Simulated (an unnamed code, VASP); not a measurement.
## Ta4N3 in VASP and in the unnamed code

```
CELL_PARAMETERS angstrom
4.16986 0.00000 0.00000
0.00000 4.80987 0.00000
0.00000 0.00000 5.70465
ATOMIC_POSITIONS crystal
Ta 0.24267 0.67771 0.00000
Ta 0.75733 0.67771 0.00000
Ta 0.75733 0.32229 0.00000
Ta 0.24267 0.32229 0.00000
N 0.50000 0.16624 0.00000
N 0.50000 0.83376 0.00000
N 0.50000 0.50000 0.50000
```

Alike in both runs: task single point; functional PBE; k mesh 4 × 4 × 4; occupations gaussian, width 0.1 eV; no spin polarisation.

```csv
,VASP,unnamed code
version,VASP 6.6.1,unnamed code
potentials or method,"VASP PAW PBE potentials, release 64 (Ta_pv, N), cutoff 520 eV","scalar-relativistic, plane waves, PAW"
valence electrons in the cell,59,67
```

|  | VASP | unnamed code | unnamed code less VASP |
| --- | --- | --- | --- |
| gap on the k mesh at the Fermi level (eV) | none | none | - |
| rms of the force components (eV/Å) | 36.731 | 31.676 | -5.0552 |

Atom by atom the forces differ by 6.733 eV/Å (rms over components). A gap of «none» marks a metal or a gap that the smearing closes. The functional is the same, so the differences come from potentials, cutoffs and numerics. VASP's potentials hold 59 valence electrons a cell and the unnamed code's 67, so a difference there can come from the potentials and not from the codes.

The k mesh is coarse, so the values compare programs but aren't converged. Neither program's run includes spin-orbit coupling.

Cost of the runs:

|  | VASP | unnamed code |
| --- | --- | --- |
| wall time | not given | 4.5 s |
| run on | 1 core | 1 thread |
| processor | AMD EPYC 7R13 (Zen 3) | Intel Xeon 6975P-C (Granite Rapids) |
| launch command | `mpirun -np 1 vasp_std > vasp.out` | `dft run input.yaml --threads 1 --pin off --max-ram 2560MiB --backend cpu --events-out ev --progress --plain --runs-dir out` |

Each run was timed once on a host shared with other jobs, which can slow it. A run may also have computed things that aren't shown. The unnamed code was a development build. These times show the scale of the cost.
